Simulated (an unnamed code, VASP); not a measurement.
**SiC in VASP and in the unnamed code**

File INCAR:

```
SYSTEM = SiC
PREC     = Accurate       ! precision mode
ENCUT    = 600            ! plane-wave cutoff, eV
EDIFF    = 1E-6           ! SCF threshold, eV
ISMEAR   = 0              ! smearing method
SIGMA    = 0.1            ! smearing width, eV
LREAL    = .False.        ! projectors in reciprocal space
LASPH    = .True.         ! aspherical terms in the spheres
NELM     = 80             ! most SCF steps
ALGO     = Normal         ! electronic algorithm
ISIF     = 3              ! what is computed and relaxed
LWAVE    = .False.        ! write WAVECAR
LCHARG   = .False.        ! write CHGCAR
GGA      = PE             ! functional
IBRION   = 2              ! ionic algorithm
NSW      = 90             ! ionic steps
EDIFFG   = -0.04          ! ionic threshold
```

KPOINTS

```
Automatic mesh
0
Gamma
  8 8 8
  0 0 0
```

Contents of POSCAR:

```
SiC
1.0
   -1.5689450092      1.5689450092      2.1924131066
    1.5689450092     -1.5689450092      2.1924131066
    1.5689450092      1.5689450092     -2.1924131066
Si C
1 1
Direct
    0.0000000000      0.0000000000      0.0000000000
    0.5000000000      0.5000000000      0.0000000000
```

Input for the unnamed code:

```yaml
crystal:
  lattice:
    - [-1.5689450092, 1.5689450092, 2.1924131066]
    - [1.5689450092, -1.5689450092, 2.1924131066]
    - [1.5689450092, 1.5689450092, -2.1924131066]
  atoms:
    - { symbol: Si, position: [0.0, 0.0, 0.0] }
    - { symbol: C, position: [0.5, 0.5, 0.0] }
basis:
  ecutwfc: 420
kpoints:
  mp_grid: { grid: [8, 8, 8] }
hamiltonian:
  xc: pbe
scf:
  occupations: { method: gaussian, width: 0.1 }
  lower_state_search: "off"
output:
  forces: true
  stress: true
  eigenvalues: true
relax:
  adjacent_minimum: "off"
  f_tol: 0.04
  max_steps: 70
  cell: { stress_tol: 0.4 }
```

Alike in both runs: task relaxation of cell and atoms; functional PBE; k mesh 8 × 8 × 8; occupations gaussian, width 0.1 eV; no spin polarisation.

|  | VASP | unnamed code |
| --- | --- | --- |
| version | VASP 6.6.1 | unnamed code |
| potentials or method | VASP PAW PBE potentials, release 64 (Si, C), cutoff 600 eV | scalar-relativistic, plane waves, PAW |
| valence electrons in the cell | 8 | 8 |

The unnamed code gave:

- gap on the k mesh at the Fermi level, each at its own relaxed structure (eV): none
- relaxed volume (Å³/atom): 8.35
- relaxed cell length with the largest relative difference (Å): 2.868

Which values does VASP return?

gap on the k mesh at the Fermi level, each at its own relaxed structure (eV): none; relaxed volume (Å³/atom): 8.35; relaxed cell length with the largest relative difference (Å): 2.869.

A gap of «none» marks a metal or a gap that the smearing closes.

Noted on VASP's run: the volume moved by over 15 %.

Cost of the runs:

|  | VASP | unnamed code |
| --- | --- | --- |
| wall time | not given | 7.9 s |
| run on | 1 core | 1 thread |
| processor | Intel Xeon 6975P-C (Granite Rapids) | Arm Neoverse V1 |
| launch command | `mpirun -np 1 vasp_std > vasp.out` | `dft run input.yaml --threads 1 --pin off --max-ram 2560MiB --backend cpu --events-out ev --progress --plain --runs-dir out` |

Each time is that of a single run on a shared host, so it is rough. The unnamed code's time covers its whole relaxation, of 8 steps. The unnamed code was a development build. These times show the scale of the cost.
